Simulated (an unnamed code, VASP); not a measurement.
## CeInPt2N: VASP beside the unnamed code

```
Ce In Pt N
1.0
     3.84786    0.00000    0.00000
     0.00000    3.85367    0.00000
     0.00000    0.00000   12.26838
Ce In Pt N
2 2 4 2
Direct
  0.25000 0.25000 0.09877
  0.75000 0.75000 0.90123
  0.25000 0.25000 0.60793
  0.75000 0.75000 0.39207
  0.25000 0.25000 0.40810
  0.75000 0.75000 0.59190
  0.25000 0.25000 0.79560
  0.75000 0.75000 0.20440
  0.75000 0.25000 0.00000
  0.25000 0.75000 0.00000
```

Alike in both runs: task single point; functional r2SCAN; k mesh 5 × 5 × 2; occupations methfessel-paxton of order 1, width 0.0403 eV; no spin polarisation.

|  | VASP | unnamed code |
| --- | --- | --- |
| version | VASP 6.6.1 | unnamed code |
| potentials or method | VASP PAW PBE potentials, release 64 (Ce, In_d, Pt, N), cutoff 520 eV | PAW plane waves |
| valence electrons in the cell | 100 | 132 |

```tsv
	VASP	unnamed code	unnamed code less VASP
pressure (GPa)	11.7	11.3	-0.37
traceless stress, the component that is largest in VASP (GPa)	12.89	12.64	-0.252
rms of the force components (eV/Å)	1.282	1.259	-0.0227
```

VASP's potentials were made for PBE, not for r2SCAN. Atom by atom the forces differ by 0.030 eV/Å (rms over components). The functional is the same, so the differences come from potentials, cutoffs and numerics. VASP's potentials hold 100 valence electrons a cell and the unnamed code's 132, so a difference there can come from the potentials and not from the codes.

Neither program's run includes spin-orbit coupling.
